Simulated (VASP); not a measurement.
# TiN (Fm-3m) in VASP: notebook

The runs below take TiN through single point, with PBEsol.

Everything below comes from runs of VASP 6.6.1. Logs are shortened: lines on timing, memory, paths and dates and some standing lists are left out, and cuts for length are marked.

## (1) The cell of the first run

Symmetry: Fm-3m, No. 225, cubic system. The conventional cell has a = 4.204 Å, b = 4.204 Å, c = 4.204 Å, α = 90.00°, β = 90.00°, γ = 90.00°. Within 2.8 Å of Ti (site symmetry m-3m) lie 6 N at 2.10 Å. N (site symmetry m-3m) has 6 Ti at 2.10 Å within 2.8 Å.

## (2) Single point, PBEsol

File INCAR:

```
SYSTEM = TiN
PREC = Accurate
ENCUT = 600
EDIFF = 1E-6
ISMEAR = 0
SIGMA = 0.1
LREAL = .False.
LASPH = .True.
NELM = 120
ALGO = Normal
ISIF = 2
LWAVE = .False.
LCHARG = .False.
GGA = PS
NBANDS = 16
GGA_COMPAT = .False.
```

File KPOINTS:

```
regular mesh
0
Gamma
  18 18 18
  0 0 0
```

File POSCAR:

```
TiN
1.0
    0.0000000000      2.1019140180      2.1019140180
    2.1019140180      0.0000000000      2.1019140180
    2.1019140180      2.1019140180      0.0000000000
Ti N
1 1
Direct
    0.0000000000      0.0000000000      0.0000000000
    0.5000000000      0.5000000000      0.5000000000
```

Potentials or basis: VASP PAW PBE potentials, release 64 (Ti_sv, N).

On the command line:

```console
> cat potpaw_PBE.64/Ti_sv/POTCAR potpaw_PBE.64/N/POTCAR > POTCAR
> mpirun -np 1 vasp_std > vasp.out
```

OUTCAR:

```text
SYSTEM = TiN
   PREC = Accurate
   ENCUT = 600
   EDIFF = 1E-6
   ISMEAR = 0
   LREAL = .False.
   LASPH = .True.
   NELM = 120
   ISIF = 2
   GGA = PS

 ion  position               nearest neighbor table
   1  0.000  0.000  0.000-   2 2.10   2 2.10   2 2.10   2 2.10   2 2.10   2 2.10
   2  0.500  0.500  0.500-   1 2.10   1 2.10   1 2.10   1 2.10   1 2.10   1 2.10

  LATTYP: Found a face centered cubic cell.
 ALAT       =     4.2038280360

  Lattice vectors:

 A1 = (   0.0000000000,   2.1019140180,   2.1019140180)
 A2 = (   2.1019140180,   0.0000000000,   2.1019140180)
 A3 = (   2.1019140180,   2.1019140180,   0.0000000000)

Analysis of symmetry for initial positions (statically):
=====================================================================
 Subroutine PRICEL returns:
 Original cell was already a primitive cell.

 Routine SETGRP: Setting up the symmetry group for a
 face centered cubic supercell.

 Subroutine GETGRP returns: Found 48 space group operations
 (whereof 48 operations were pure point group operations)
 out of a pool of 48 trial point group operations.

The static configuration has the point symmetry O_h .

Analysis of symmetry for dynamics (positions and initial velocities):
=====================================================================
 Subroutine PRICEL returns:
 Original cell was already a primitive cell.

 Routine SETGRP: Setting up the symmetry group for a
 face centered cubic supercell.

 Subroutine GETGRP returns: Found 48 space group operations
 (whereof 48 operations were pure point group operations)
 out of a pool of 48 trial point group operations.

The dynamic configuration has the point symmetry O_h .

 Subroutine INISYM returns: Found 48 space group operations
 (whereof 48 operations are pure point group operations),
 and found     1 'primitive' translations

----------------------------------------------------------------------------------------

                                     Primitive cell

  volume of cell :      18.5727

  direct lattice vectors                    reciprocal lattice vectors
     0.000000000  2.101914018  2.101914018    -0.237878427  0.237878427  0.237878427
     2.101914018  0.000000000  2.101914018     0.237878427 -0.237878427  0.237878427
     2.101914018  2.101914018  0.000000000     0.237878427  0.237878427 -0.237878427

  length of vectors
     2.972555311  2.972555311  2.972555311     0.412017521  0.412017521  0.412017521

  position of ions in fractional coordinates (direct lattice)
     0.000000000  0.000000000  0.000000000
     0.500000000  0.500000000  0.500000000

  ion indices of the primitive-cell ions
   primitive index   ion index
                 1           1
                 2           2

----------------------------------------------------------------------------------------

 KPOINTS: regular mesh

Automatic generation of k-mesh.
 Grid dimensions read from file:
 generate k-points for:   18   18   18

 Generating k-lattice:

  Cartesian coordinates                     Fractional coordinates (reciprocal lattice)
    -0.013215468  0.013215468  0.013215468     0.055555556  0.000000000  0.000000000
     0.013215468 -0.013215468  0.013215468     0.000000000  0.055555556  0.000000000
     0.013215468  0.013215468 -0.013215468     0.000000000  0.000000000  0.055555556

  Length of vectors
     0.022889862  0.022889862  0.022889862

  Shift w.r.t. Gamma in fractional coordinates (k-lattice)
     0.000000000  0.000000000  0.000000000

 Subroutine IBZKPT returns following result:
 ===========================================

 Found    195 irreducible k-points:

 Following reciprocal coordinates:
            Coordinates               Weight
  0.000000  0.000000  0.000000      1.000000
  0.055556  0.000000  0.000000      8.000000
  0.111111  0.000000  0.000000      8.000000
  0.166667  0.000000  0.000000      8.000000
  0.222222  0.000000  0.000000      8.000000
  0.277778  0.000000  0.000000      8.000000
[... 16 lines left out ...]
 -0.277778  0.055556  0.000000     24.000000
 -0.222222  0.055556  0.000000     24.000000
 [... further k-points ...]
   k-points           NKPTS =    195   k-points in BZ     NKDIM =    195   number of bands    NBANDS=     16
   number of dos      NEDOS =    301   number of ions     NIONS =      2
   total plane-waves  NPLWV =  13824
   dimension x,y,z NGX =    24 NGY =   24 NGZ =   24
   dimension x,y,z NGXF=    48 NGYF=   48 NGZF=   48
   ions per type =               1   1
   NGX,Y,Z   is equivalent  to a cutoff of  13.42, 13.42, 13.42 a.u.
   NGXF,Y,Z  is equivalent  to a cutoff of  26.84, 26.84, 26.84 a.u.
 SYSTEM =  TiN
   PREC   = accura    normal or accurate (medium, high low for compatibility)
   ISTART =      0    job   : 0-new  1-cont  2-samecut
   ICHARG =      2    charge: 1-file 2-atom 10-const
   ISPIN  =      1    spin polarized calculation?
   LNONCOLLINEAR =      F non collinear calculations
   LSORBIT =      F    spin-orbit coupling
   LASPH  =      T    aspherical Exc in radial PAW
   ENCUT  =  600.0 eV  44.10 Ry    6.64 a.u.   5.94  5.94  5.94*2*pi/ulx,y,z
   NELM   =    120;   NELMIN=  2; NELMDL= -5     # of ELM steps
   EDIFF  = 0.1E-05   stopping-criterion for ELM
   LREAL  =      F    real-space projection
   EDIFFG = 0.1E-04   stopping-criterion for IOM
   NSW    =      0    number of steps for IOM
   IBRION =     -1    ionic relax: 0-MD 1-quasi-New 2-CG
   NFREE  =      0    steps in history (QN), initial steepest desc. (CG)
   ISIF   =      2    stress and relaxation
   ISYM   =      2    0-nonsym 1-usesym 2-fastsym
   POTIM  = 0.5000    time-step for ionic-motion
   TEBEG  =    0.0;   TEEND  =   0.0 temperature during run
   PSTRESS=    0.0 pullay stress
   NELECT =      17.0000    total number of electrons
   NUPDOWN=      -1.0000    fix difference up-down
   EMIN   =  10.00;   EMAX   =-10.00  energy-range for DOS
   EFERMI =   0.00;   METHOD = LEGACY
   ISMEAR =     0;   SIGMA  =   0.10  broadening in eV -4-tet -1-fermi 0-gaus
   EFERMI_NEDOS =   21; number of points for ismear=-14 and -15
   IALGO  =     38    algorithm
   IMIX   =      4    mixing-type and parameters
     AMIX     =   0.40;   BMIX     =  1.00
     AMIX_MAG =   1.60;   BMIX_MAG =  1.00
  volume/ion in A,a.u.               =       9.29        62.67
  Fermi-wavevector in a.u.,A,eV,Ry     =   1.589521  3.003759 34.376155  2.526576
  Thomas-Fermi vector in A             =   2.688357
   LORBIT       =      0    0 simple, 1 ext, 2 COOP (PROOUT), +10 PAW based schemes
   GGA     = PS    functional components
   LHFCALC =     F    Hartree Fock is set to
   AEXX    =    0.0000 exact exchange contribution
   IVDW    =     0    specifies the selected vdW correction
   LEPSILON=     F    determine dielectric tensor
   LRPA    =     F    only Hartree local field effects (RPA)
 non-spin polarized calculation
 Gauss-broadening in eV      SIGMA  =   0.10
  energy-cutoff  :      600.00
  volume of cell :       18.57
 maximum number of plane-waves:       636
   NGX = 11   NGY = 11   NGZ = 11

 number of electron      16.9999998 magnetization

 Free energy of the ion-electron system (eV)
  ---------------------------------------------------
  ext. energy  EPLUGINS =         0.00000000
  ---------------------------------------------------
  free energy    TOTEN  =       -20.78363577 eV

  energy without entropy =      -20.77962053  energy(sigma->0) =      -20.78162815

 E-fermi :  11.6756     XC(G=0): -13.3721

 val. band max:       11.6394513233   @ k =  -0.1667   0.1111   0.0000
 cond. band min:      11.6841419377   @ k =   0.4444   0.2222   0.1111
 fundamental gap:      0.0446906144
 Fermi energy:        11.6755751953

 k-point     1 :       0.0000    0.0000    0.0000
  band No.  band energies     occupation
      1     -45.8904      2.00000
      2     -21.9498      2.00000
      3     -21.9498      2.00000
      4     -21.9498      2.00000
      5      -5.5280      2.00000
      6       9.6247      2.00000
[... 8 lines left out ...]
     15      24.8153      0.00000
     16      31.7697      0.00000

 k-point     2 :       0.0556    0.0000    0.0000
  band No.  band energies     occupation
      1     -45.8870      2.00000
      2     -21.9730      2.00000
      3     -21.9517      2.00000
      4     -21.9517      2.00000
      5      -5.4638      2.00000
      6       9.2428      2.00000
[... 8 lines left out ...]
     15      24.8791      0.00000
     16      31.6706      0.00000

 k-point     3 :       0.1111    0.0000    0.0000
  band No.  band energies     occupation
      1     -45.8774      2.00000
      2     -22.0393      2.00000
      3     -21.9571      2.00000
      4     -21.9571      2.00000
      5      -5.2765      2.00000
      6       8.4346      2.00000
[... 8 lines left out ...]
     15      24.9969      0.00000
     16      31.3916      0.00000

 k-point     4 :       0.1667    0.0000    0.0000
  band No.  band energies     occupation
      1     -45.8625      2.00000
      2     -22.1395      2.00000
      3     -21.9654      2.00000
      4     -21.9654      2.00000
      5      -4.9804      2.00000
      6       7.4823      2.00000
[... 8 lines left out ...]
     15      25.0029      0.00000
     16      30.8177      0.00000
[... 324 lines left out ...]
 k-point    22 :      -0.3333    0.0556    0.0000
  band No.  band energies     occupation
      1     -45.7991      2.00000
      2     -22.5316      2.00000
      3     -22.0231      2.00000
      4     -21.9928      2.00000
      5      -3.5681      2.00000
      6       4.4725      2.00000
[... 8 lines left out ...]
     15      24.9250      0.00000
     16      27.3384      0.00000

 k-point    23 :      -0.2778    0.0556    0.0000
  band No.  band energies     occupation
      1     -45.8164      2.00000
      2     -22.4247      2.00000
      3     -22.0148      2.00000
      4     -21.9811      2.00000
      5      -3.9938      2.00000
      6       5.2311      2.00000
[... 8 lines left out ...]
     15      24.7139      0.00000
     16      28.1345      0.00000

 k-point    24 :      -0.2222    0.0556    0.0000
  band No.  band energies     occupation
      1     -45.8355      2.00000
      2     -22.3039      2.00000
      3     -22.0036      2.00000
      4     -21.9698      2.00000
      5      -4.4258      2.00000
      6       6.0954      2.00000
[... 8 lines left out ...]
     15      24.7879      0.00000
     16      28.9897      0.00000

 [... further k-points ...]

------------------------ aborting loop because EDIFF is reached ----------------------------------------

  FORCE on cell =-STRESS in cart. coord.  units (eV):
  Direction    XX          YY          ZZ          XY          YZ          ZX
  --------------------------------------------------------------------------------------
  -------------------------------------------------------------------------------------
  Total        0.0416425      0.0416425      0.0416425     -0.0000000      0.0000000     -0.0000000
  in kB        3.5923038      3.5923038      3.5923038     -0.0000000      0.0000000     -0.0000000
  external PRESSURE =       3.5923038 kB  Pullay stress =       0.0000000 kB

 VOLUME and BASIS-vectors are now :
 -----------------------------------------------------------------------------
  energy-cutoff  :      600.00
  volume of cell :       18.57
      direct lattice vectors                 reciprocal lattice vectors
     0.000000000  2.101914018  2.101914018    -0.237878427  0.237878427  0.237878427
     2.101914018  0.000000000  2.101914018     0.237878427 -0.237878427  0.237878427
     2.101914018  2.101914018  0.000000000     0.237878427  0.237878427 -0.237878427

 POSITION                                       TOTAL-FORCE (eV/Angst)
 -----------------------------------------------------------------------------------
      0.00000      0.00000      0.00000        -0.000000     -0.000000     -0.000000
      2.10191      2.10191      2.10191         0.000000      0.000000      0.000000
 -----------------------------------------------------------------------------------
    total drift:                                0.000000     -0.000000     -0.000000

  FREE ENERGIE OF THE ION-ELECTRON SYSTEM (eV)
  ---------------------------------------------------
  free  energy   TOTEN  =       -20.7836357733 eV

  energy  without entropy=      -20.7796205342  energy(sigma->0) =      -20.78162815
```

Run time: 46 s. Hardware: 1 thread of Intel Xeon 8481C, shared host; peak memory 0.2 GiB.

What came out:

```
Free energy            : -20.7836 eV
Pressure               : 0.4 GPa
Band gap on the k mesh : zero (an odd number of electrons rules out a gap without spin polarisation)
```

Levels at points of the mesh, in eV from the Fermi level:
| k point | band 6 | band 7 | band 8 | band 9 | band 10 | band 11 | band 12 | band 13 |
| --- | --- | --- | --- | --- | --- | --- | --- | --- |
| (0.00, 0.00, 0.00) | -2.05 | -2.05 | -2.05 | -0.65 | -0.65 | -0.65 | 0.60 | 0.60 |
| (0.50, 0.00, 0.00) | -8.28 | -5.63 | -5.63 | 1.78 | 1.78 | 2.49 | 6.00 | 6.00 |
| (0.50, 0.50, 0.00) | -5.90 | -3.25 | -3.25 | -3.23 | 1.72 | 2.52 | 2.52 | 3.86 |

Caveat: the PAW data sets were made with another functional, which shifts forces and pressure a little; an odd number of electrons without spin polarisation forces a metal; a magnetic or distorted state may lie lower.

## (3) Single point, PBEsol

This run uses another cell than the first one, of 9.54 Å³/atom.

File INCAR:

```
PREC = Accurate ; ENCUT = 600
EDIFF = 1E-6 ; ISMEAR = 0
SIGMA = 0.1 ; LREAL = False
LASPH = True ; NELM = 120
ALGO = Normal ; ISIF = 2
LWAVE = False ; LCHARG = False
GGA = PS ; NBANDS = 16
GGA_COMPAT = False
```

File KPOINTS:

```
regular mesh
0
Gamma
  8 8 8
```

File POSCAR:

```
TiN
1.0
    0.0000000000      2.1206234500      2.1206234500
    2.1206234500      0.0000000000      2.1206234500
    2.1206234500      2.1206234500      0.0000000000
Ti N
1 1
Direct
    0.0000000000      0.0000000000      0.0000000000
    0.5000000000      0.5000000000      0.5000000000
```

Potentials or basis: VASP PAW PBE potentials, release 64 (Ti_sv, N).

On the command line:

```console
> cat potpaw_PBE.64/Ti_sv/POTCAR potpaw_PBE.64/N/POTCAR > POTCAR
> mpirun -np 1 vasp_std > vasp.out
```

Wall time 9.6 s (1 thread of Intel Xeon 8481C, shared host); peak memory 0.14 GiB.

It converged, with:

```yaml
Free_energy: -20.7630 eV
Pressure: -7.0 GPa
Band_gap_on_the_k_mesh: zero (an odd number of electrons rules out a gap without spin polarisation)
```

Levels at points of the mesh, in eV from the Fermi level:
```csv
k point,band 6,band 7,band 8,band 9,band 10,band 11,band 12,band 13
"(0.00, 0.00, 0.00)",-2.04,-2.04,-2.04,-0.64,-0.64,-0.64,0.56,0.56
"(0.50, 0.00, 0.00)",-8.13,-5.50,-5.50,1.70,1.70,2.37,5.77,5.77
"(0.50, 0.50, 0.00)",-5.86,-3.24,-3.24,-3.12,1.64,2.41,2.41,3.65
```

Caveat: the cell stands under tension; the PAW data sets were made with another functional, which shifts forces and pressure a little; an odd number of electrons without spin polarisation forces a metal; a magnetic or distorted state may lie lower.

The gap in the log of VASP goes by the Fermi energy; the results here count the filled bands.